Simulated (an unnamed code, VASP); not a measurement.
**Two plane-wave programs on C7O**

```
C O
1.0
     2.46505    0.00000    0.00000
    -1.23252    2.13480    0.00000
     0.00000    0.00000   26.84871
C O
7 1
Direct
  0.66667 0.33333 0.31659
  0.33333 0.66667 0.31665
  0.33333 0.66667 0.44198
  0.00000 0.00000 0.44203
  0.00000 0.00000 0.56773
  0.66667 0.33333 0.56776
  0.66667 0.33333 0.69502
  0.66667 0.33333 0.73726
```

Alike in both runs: task single point; functional PBE; dispersion D3(BJ); k mesh 12 × 12 × 1; occupations gaussian, width 0.025 eV; no spin polarisation.

|  | VASP | unnamed code |
| --- | --- | --- |
| version | VASP 6.6.1 | unnamed code |
| potentials or method | VASP PAW PBE potentials, release 64 (C, O) | scalar-relativistic, plane waves, PAW |
| plane-wave cutoff (eV) | 640 | 420 |
| valence electrons in the cell | 34 | 34 |

```csv
,VASP,unnamed code,unnamed code less VASP
gap on the k mesh at the Fermi level (eV),none,none,-
rms of the force components (eV/Å),0.266,0.005,-0.2606
```

Atom by atom the forces differ by 0.262 eV/Å (rms over components). A gap of «none» marks a metal or a gap that the smearing closes. One of these differences is far larger than is usual between the two programs; its cause wasn't traced.

Cost of the runs:

|  | VASP | unnamed code |
| --- | --- | --- |
| wall time | not given | 25 s |
| run on | 1 core | 1 thread |
| processor | Intel Xeon 6975P-C (Granite Rapids) | Intel Xeon Platinum 8488C (Sapphire Rapids) |
| launch command | `mpirun -np 1 vasp_std > vasp.out` | `dft run input.yaml --threads 1 --pin off --max-ram 2560MiB --backend cpu --events-out ev --progress --plain --runs-dir out` |

Each run was timed once on a shared host, so it is rough. A run may also have computed things that aren't shown. The unnamed code was a development build. These times show the scale of the cost.
